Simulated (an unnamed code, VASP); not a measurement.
## Two plane-wave programs on B2SbP

INCAR

```
ALGO = Normal
EDIFF = 1E-6
ENCUT = 520
GGA = PE
ISIF = 2
ISMEAR = -1
LASPH = True
LCHARG = False
LREAL = False
LWAVE = False
NBANDS = 16
NELM = 100
PREC = Accurate
SIGMA = 0.02
```

The input KPOINTS:

```
k-points
0
Gamma
  8 8 8
```

Contents of POSCAR:

```
B2SbP
1.0
    1.7574499118      1.0416579107      5.6870624058
   -1.7106953982      0.9606767177      5.6870624058
   -0.0467545136     -2.0023346283      5.6870624058
P Sb B
1 1 2
Direct
    0.0011953874      0.0029236672      0.0026236444
    0.5036246189      0.4942766029      0.4994729748
    0.6335713750      0.6333164661      0.6325366285
    0.1116086187      0.1194832638      0.1153667523
```

Input for the unnamed code:

```yaml
crystal:
  lattice:
    - [1.7574499118, 1.0416579107, 5.6870624058]
    - [-1.7106953982, 0.9606767177, 5.6870624058]
    - [-0.0467545136, -2.0023346283, 5.6870624058]
  atoms:
    - { symbol: P, position: [0.0011953874, 0.0029236672, 0.0026236444] }
    - { symbol: Sb, position: [0.5036246189, 0.4942766029, 0.4994729748] }
    - { symbol: B, position: [0.633571375, 0.6333164661, 0.6325366285] }
    - { symbol: B, position: [0.1116086187, 0.1194832638, 0.1153667523] }
kpoints:
  mp_grid: { grid: [8, 8, 8] }
  band_path:
    path:
      - [0.0, 0.0, 0.0]
      - [-0.5, -0.5, -0.5]
      - [-0.5, -0.1873274164, -0.8126725836]
      - [-0.1873274164, 0.1873274164, -0.5]
      - [0.0, 0.0, -0.5]
      - [0.0, 0.3436637082, -0.3436637082]
      - [-0.3436637082, 0.0, -0.6563362918]
      - [-0.5, 0.0, -0.5]
      - [0.25, -0.375, -0.375]
    npoints: 1
hamiltonian:
  xc: pbe
scf:
  occupations: { method: fermi_dirac, width: 0.02 }
  n_extra_bands: 5
output:
  forces: true
  stress: true
  eigenvalues: true
```

Change from the starting cell: shear_xy strain +4.7%.

Alike in both runs: task single point; functional PBE; k mesh 8 × 8 × 8; occupations fermi-dirac, width 0.02 eV; no spin polarisation.

|  | VASP | unnamed code |
| --- | --- | --- |
| version | VASP 6.6.1 | unnamed code |
| potentials or method | VASP PAW PBE potentials, release 64 (P, Sb, B) | plane waves, PAW |
| plane-wave cutoff (eV) | 520 | 420 |
| valence electrons in the cell | 16 | 26 |

|  | VASP | unnamed code | unnamed code less VASP |
| --- | --- | --- | --- |
| pressure (GPa) | 1.9 | 1.5 | -0.37 |
| traceless stress, the component that is largest in VASP (GPa) | -5.16 | -5.16 | -0.008 |
| rms of the force components (eV/Å) | 0.073 | 0.048 | -0.0254 |

Atom by atom the forces differ by 0.032 eV/Å (rms over components). VASP's potentials hold 16 valence electrons a cell and the unnamed code's 26, so a difference there can come from the potentials and not from the codes.

Neither program's run includes spin-orbit coupling.
